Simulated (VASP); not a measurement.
# BiO (R3m) in VASP: notebook

Aim: see how the results for BiO move with the level of theory and the settings. Levels: revPBE, LDA. Tasks: single point.

All numbers are computed with VASP 6.6.1; they aren't measurements. Logs are shortened: lines on timing, memory, paths and dates and some standing lists are left out, and cuts for length are marked.

## Step 1: The cell of the first run

It takes space group R3m (No. 160, trigonal). The conventional cell has a = 4.000 Å, b = 4.000 Å, c = 9.367 Å, α = 90.00°, β = 90.00°, γ = 120.00°. Bi (site symmetry 3m) has 4 O at 2.41 to 2.44 Å within 3.2 Å. Within 3.2 Å of O (site symmetry 3m) lie 4 Bi at 2.41 to 2.44 Å.

## Step 2: Single point, revPBE

INCAR

```
SYSTEM = BiO
ALGO = Normal ; EDIFF = 1E-6
ENCUT = 600 ; GGA = RE
GGA_COMPAT = .FALSE. ; ISIF = 2
ISMEAR = 0 ; LASPH = .TRUE.
LCHARG = .FALSE. ; LREAL = .FALSE.
LWAVE = .FALSE. ; NBANDS = 18
NELM = 120 ; PREC = Accurate
SIGMA = 0.1
```

KPOINTS

```
k-points
0
G
  6 6 6
  0 0 0
```

POSCAR

```
BiO
1.0
    1.9998985427      1.1546419620      3.1223286876
   -1.9998985427      1.1546419620      3.1223286876
    0.0000000000     -2.3092839240      3.1223286876
Bi O
1 1
Direct
    0.0072720000      0.0072720000      0.0072720000
    0.2677280000      0.2677280000      0.2677280000
```

Potentials or basis: VASP PAW PBE potentials, release 64 (Bi_d, O).

Started as:

```console
cat potpaw_PBE.64/Bi_d/POTCAR potpaw_PBE.64/O/POTCAR > POTCAR
mpirun -np 1 vasp_std > vasp.out
```

OUTCAR:

```text
SYSTEM = BiO
   EDIFF = 1E-6
   ENCUT = 600
   GGA = RE
   ISIF = 2
   ISMEAR = 0
   LASPH = .TRUE.
   LREAL = .FALSE.
   NELM = 120
   PREC = Accurate

 ion  position               nearest neighbor table
   1  0.007  0.007  0.007-   2 2.41   2 2.41   2 2.41   2 2.44
   2  0.268  0.268  0.268-   1 2.41   1 2.41   1 2.41   1 2.44

  LATTYP: Found a trigonal (rhomboedric) cell.
 ALAT       =     3.8835201396
 COS(alpha) =     0.4696106438

  Lattice vectors:

 A1 = (   1.9998985427,   1.1546419620,   3.1223286876)
 A2 = (  -1.9998985427,   1.1546419620,   3.1223286876)
 A3 = (   0.0000000000,  -2.3092839240,   3.1223286876)

Analysis of symmetry for initial positions (statically):
=====================================================================
 Subroutine PRICEL returns:
 Original cell was already a primitive cell.

 Routine SETGRP: Setting up the symmetry group for a
 trigonal (rhombohedral) supercell.

 Subroutine GETGRP returns: Found  6 space group operations
 (whereof  6 operations were pure point group operations)
 out of a pool of 12 trial point group operations.

The static configuration has the point symmetry C_3v.

Analysis of symmetry for dynamics (positions and initial velocities):
=====================================================================
 Subroutine PRICEL returns:
 Original cell was already a primitive cell.

 Routine SETGRP: Setting up the symmetry group for a
 trigonal (rhombohedral) supercell.

 Subroutine GETGRP returns: Found  6 space group operations
 (whereof  6 operations were pure point group operations)
 out of a pool of 12 trial point group operations.

The dynamic configuration has the point symmetry C_3v.

 Subroutine INISYM returns: Found  6 space group operations
 (whereof  6 operations are pure point group operations),
 and found     1 'primitive' translations

----------------------------------------------------------------------------------------

                                     Primitive cell

  volume of cell :      43.2599

  direct lattice vectors                    reciprocal lattice vectors
     1.999898543  1.154641962  3.122328688     0.250012683  0.144344890  0.106757925
    -1.999898543  1.154641962  3.122328688    -0.250012683  0.144344890  0.106757925
     0.000000000 -2.309283924  3.122328688     0.000000000 -0.288689779  0.106757925

  length of vectors
     3.883520140  3.883520140  3.883520140     0.307797082  0.307797082  0.307797082

  position of ions in fractional coordinates (direct lattice)
     0.007272000  0.007272000  0.007272000
     0.267728000  0.267728000  0.267728000

  ion indices of the primitive-cell ions
   primitive index   ion index
                 1           1
                 2           2

----------------------------------------------------------------------------------------

 KPOINTS: k-points

Automatic generation of k-mesh.
 Grid dimensions read from file:
 generate k-points for:    6    6    6

 Generating k-lattice:

  Cartesian coordinates                     Fractional coordinates (reciprocal lattice)
     0.041668780  0.024057482  0.017792988     0.166666667  0.000000000 -0.000000000
    -0.041668780  0.024057482  0.017792988     0.000000000  0.166666667 -0.000000000
     0.000000000 -0.048114963  0.017792988    -0.000000000 -0.000000000  0.166666667

  Length of vectors
     0.051299514  0.051299514  0.051299514

  Shift w.r.t. Gamma in fractional coordinates (k-lattice)
     0.000000000  0.000000000  0.000000000

 Subroutine IBZKPT returns following result:
 ===========================================

 Found     32 irreducible k-points:

 Following reciprocal coordinates:
            Coordinates               Weight
  0.000000  0.000000  0.000000      1.000000
  0.166667 -0.000000  0.000000      6.000000
  0.333333 -0.000000  0.000000      6.000000
  0.500000 -0.000000  0.000000      3.000000
  0.166667  0.166667  0.000000      6.000000
  0.333333  0.166667  0.000000     12.000000
[... 16 lines left out ...]
  0.500000  0.500000  0.166667      6.000000
 -0.333333  0.500000  0.166667     12.000000
 [... further k-points ...]
   k-points           NKPTS =     32   k-points in BZ     NKDIM =     32   number of bands    NBANDS=     18
   number of dos      NEDOS =    301   number of ions     NIONS =      2
   total plane-waves  NPLWV =  32768
   dimension x,y,z NGX =    32 NGY =   32 NGZ =   32
   dimension x,y,z NGXF=    64 NGYF=   64 NGZF=   64
   ions per type =               1   1
   NGX,Y,Z   is equivalent  to a cutoff of  13.70, 13.70, 13.70 a.u.
   NGXF,Y,Z  is equivalent  to a cutoff of  27.40, 27.40, 27.40 a.u.
 SYSTEM =  BiO
   PREC   = accura    normal or accurate (medium, high low for compatibility)
   ISTART =      0    job   : 0-new  1-cont  2-samecut
   ICHARG =      2    charge: 1-file 2-atom 10-const
   ISPIN  =      1    spin polarized calculation?
   LNONCOLLINEAR =      F non collinear calculations
   LSORBIT =      F    spin-orbit coupling
   LASPH  =      T    aspherical Exc in radial PAW
   ENCUT  =  600.0 eV  44.10 Ry    6.64 a.u.   7.76  7.76  7.76*2*pi/ulx,y,z
   NELM   =    120;   NELMIN=  2; NELMDL= -5     # of ELM steps
   EDIFF  = 0.1E-05   stopping-criterion for ELM
   LREAL  =      F    real-space projection
   EDIFFG = 0.1E-04   stopping-criterion for IOM
   NSW    =      0    number of steps for IOM
   IBRION =     -1    ionic relax: 0-MD 1-quasi-New 2-CG
   NFREE  =      0    steps in history (QN), initial steepest desc. (CG)
   ISIF   =      2    stress and relaxation
   ISYM   =      2    0-nonsym 1-usesym 2-fastsym
   POTIM  = 0.5000    time-step for ionic-motion
   TEBEG  =    0.0;   TEEND  =   0.0 temperature during run
   PSTRESS=    0.0 pullay stress
   NELECT =      21.0000    total number of electrons
   NUPDOWN=      -1.0000    fix difference up-down
   EMIN   =  10.00;   EMAX   =-10.00  energy-range for DOS
   EFERMI =   0.00;   METHOD = LEGACY
   ISMEAR =     0;   SIGMA  =   0.10  broadening in eV -4-tet -1-fermi 0-gaus
   EFERMI_NEDOS =   21; number of points for ismear=-14 and -15
   IALGO  =     38    algorithm
   IMIX   =      4    mixing-type and parameters
     AMIX     =   0.40;   BMIX     =  1.00
     AMIX_MAG =   1.60;   BMIX_MAG =  1.00
  volume/ion in A,a.u.               =      21.63       145.97
  Fermi-wavevector in a.u.,A,eV,Ry     =   1.286628  2.431374 22.523229  1.655411
  Thomas-Fermi vector in A             =   2.418691
   LORBIT       =      0    0 simple, 1 ext, 2 COOP (PROOUT), +10 PAW based schemes
   GGA     = RE    functional components
   LHFCALC =     F    Hartree Fock is set to
   AEXX    =    0.0000 exact exchange contribution
   IVDW    =     0    specifies the selected vdW correction
   LEPSILON=     F    determine dielectric tensor
   LRPA    =     F    only Hartree local field effects (RPA)
 non-spin polarized calculation
 Gauss-broadening in eV      SIGMA  =   0.10
  energy-cutoff  :      600.00
  volume of cell :       43.26
 maximum number of plane-waves:      1458
   NGX = 15   NGY = 15   NGZ = 15

 number of electron      20.9999999 magnetization

 Free energy of the ion-electron system (eV)
  ---------------------------------------------------
  ext. energy  EPLUGINS =         0.00000000
  ---------------------------------------------------
  free energy    TOTEN  =        -9.23750970 eV

  energy without entropy =       -9.23130907  energy(sigma->0) =       -9.23440938

 E-fermi :   6.7865     XC(G=0):  -9.6503

 val. band max:        6.7592456892   @ k =  -0.3333   0.3333   0.3333
 cond. band min:       6.7922300992   @ k =   0.5000   0.1667   0.0000
 fundamental gap:      0.0329844100
 Fermi energy:         6.7864564525

 k-point     1 :       0.0000    0.0000    0.0000
  band No.  band energies     occupation
      1     -17.1496      2.00000
      2     -17.1496      2.00000
      3     -17.1324      2.00000
      4     -17.1150      2.00000
      5     -17.1150      2.00000
      6     -12.9538      2.00000
[... 10 lines left out ...]
     17      17.1460      0.00000
     18      18.7457      0.00000

 k-point     2 :       0.1667   -0.0000    0.0000
  band No.  band energies     occupation
      1     -17.1649      2.00000
      2     -17.1440      2.00000
      3     -17.1282      2.00000
      4     -17.1139      2.00000
      5     -17.1117      2.00000
      6     -12.8007      2.00000
[... 10 lines left out ...]
     17      16.6233      0.00000
     18      19.8371      0.00000

 k-point     3 :       0.3333   -0.0000    0.0000
  band No.  band energies     occupation
      1     -17.1975      2.00000
      2     -17.1412      2.00000
      3     -17.1300      2.00000
      4     -17.1034      2.00000
      5     -17.0925      2.00000
      6     -12.4650      2.00000
[... 10 lines left out ...]
     17      17.3615      0.00000
     18      20.5852      0.00000

 k-point     4 :       0.5000   -0.0000    0.0000
  band No.  band energies     occupation
      1     -17.2138      2.00000
      2     -17.1426      2.00000
      3     -17.1323      2.00000
      4     -17.0953      2.00000
      5     -17.0812      2.00000
      6     -12.2789      2.00000
[... 375 lines left out ...]
      4     -17.1016      2.00000
      5     -17.0917      2.00000
      6     -12.2363      2.00000
[... 10 lines left out ...]
     17      19.4908      0.00000
     18      20.6575      0.00000

 k-point    23 :       0.5000    0.5000    0.1667
  band No.  band energies     occupation
      1     -17.2490      2.00000
      2     -17.1349      2.00000
      3     -17.1064      2.00000
      4     -17.0917      2.00000
      5     -17.0815      2.00000
      6     -12.1030      2.00000
[... 10 lines left out ...]
     17      19.4455      0.00000
     18      20.8464      0.00000

 k-point    24 :      -0.3333    0.5000    0.1667
  band No.  band energies     occupation
      1     -17.2447      2.00000
      2     -17.1330      2.00000
      3     -17.1075      2.00000
      4     -17.0995      2.00000
      5     -17.0786      2.00000
      6     -12.0450      2.00000
[... 10 lines left out ...]
     17      19.5033      0.00000
     18      21.6265      0.00000

 [... further k-points ...]

------------------------ aborting loop because EDIFF is reached ----------------------------------------

  FORCE on cell =-STRESS in cart. coord.  units (eV):
  Direction    XX          YY          ZZ          XY          YZ          ZX
  --------------------------------------------------------------------------------------
  -------------------------------------------------------------------------------------
  Total        0.5503667      0.5503667      0.4818403      0.0000000      0.0000000      0.0000000
  in kB       20.3834446     20.3834446     17.8454927      0.0000000      0.0000000      0.0000000
  external PRESSURE =      19.5374606 kB  Pullay stress =       0.0000000 kB

 VOLUME and BASIS-vectors are now :
 -----------------------------------------------------------------------------
  energy-cutoff  :      600.00
  volume of cell :       43.26
      direct lattice vectors                 reciprocal lattice vectors
     1.999898543  1.154641962  3.122328688     0.250012683  0.144344890  0.106757925
    -1.999898543  1.154641962  3.122328688    -0.250012683  0.144344890  0.106757925
     0.000000000 -2.309283924  3.122328688     0.000000000 -0.288689779  0.106757925

 POSITION                                       TOTAL-FORCE (eV/Angst)
 -----------------------------------------------------------------------------------
      0.00000      0.00000      0.06812         0.000000      0.000000      0.043079
      0.00000      0.00000      2.50780         0.000000     -0.000000     -0.043079
 -----------------------------------------------------------------------------------
    total drift:                               -0.000000      0.000000     -0.000344

  FREE ENERGIE OF THE ION-ELECTRON SYSTEM (eV)
  ---------------------------------------------------
  free  energy   TOTEN  =        -9.2375096972 eV

  energy  without entropy=       -9.2313090697  energy(sigma->0) =       -9.23440938
```

Wall time 20 s (1 thread of Intel Xeon Platinum 8259CL at 2.50GHz (Skylake/Cascade Lake), shared host); peak memory 0.19 GiB.

Results:

```
Free energy            : -9.2375 eV
Pressure               : 2.0 GPa
Largest force          : 0.043 eV/Å
Band gap on the k mesh : zero (an odd number of electrons rules out a gap without spin polarisation)
```

Forces on the atoms (eV/Å):
```
Bi   0.000  0.000  0.043
O    0.000  0.000 -0.043
```

Caveat: the PAW data sets were made with another functional, which shifts forces and pressure a little; spin-orbit coupling is left out, which moves the levels of the heavy elements; an odd number of electrons without spin polarisation forces a metal; a magnetic or distorted state may lie lower.

## Step 3: Single point, LDA

INCAR

```
SYSTEM = BiO
  PREC = Accurate
  ENCUT = 600
  EDIFF = 1E-6
  ISMEAR = 0
  SIGMA = 0.1
  LREAL = .FALSE.
  LASPH = .TRUE.
  NELM = 120
  ALGO = Normal
  ISIF = 2
  LWAVE = .FALSE.
  LCHARG = .FALSE.
  NBANDS = 18
  NELECT = 23.0
  GGA_COMPAT = .FALSE.
```

KPOINTS

```
regular mesh
0
G
  6 6 6
  0 0 0
```

POSCAR is that of step 2.

Potentials or basis: VASP PAW LDA potentials, release 64 (Bi_d, O).

Started as:

```console
cat potpaw_LDA.64/Bi_d/POTCAR potpaw_LDA.64/O/POTCAR > POTCAR
mpirun -np 1 vasp_std > vasp.out
```

It took 17 s on 1 thread of Intel Xeon Platinum 8259CL at 2.50GHz (Skylake/Cascade Lake), shared host; peak memory 0.17 GiB.

It converged, with:

| Property | Result |
| --- | --- |
| Free energy | 2.7718 eV |
| Largest force | 0.561 eV/Å |

Forces on the atoms (eV/Å):
```
Bi   0.000  0.000 -0.561
O    0.000  0.000  0.561
```

Levels at points of the mesh, in eV from the Fermi level:
```tsv
k point	band 8	band 9	band 10	band 11	band 12	band 13	band 14	band 15
(0.00, 0.00, 0.00)	-5.50	-5.50	-5.21	0.19	0.19	0.57	2.88	7.58
(0.50, 0.00, 0.00)	-6.33	-6.13	-5.81	-1.19	0.73	1.03	4.17	6.78
(0.50, 0.50, 0.00)	-7.17	-6.85	-4.31	-3.65	1.51	1.69	2.21	6.50
(0.50, 0.50, 0.50)	-6.83	-6.14	-6.14	-0.93	0.48	0.48	3.81	7.42
```

Caveat: the cell carries a net charge on a neutralising background, which shifts energy and pressure; the cell is charged against a uniform background, so pressure and absolute levels hang on convention; spin-orbit coupling is left out, which moves the levels of the heavy elements; an odd number of electrons without spin polarisation forces a metal; a magnetic or distorted state may lie lower.

The gap in the log of VASP goes by the Fermi energy; the results here count the filled bands.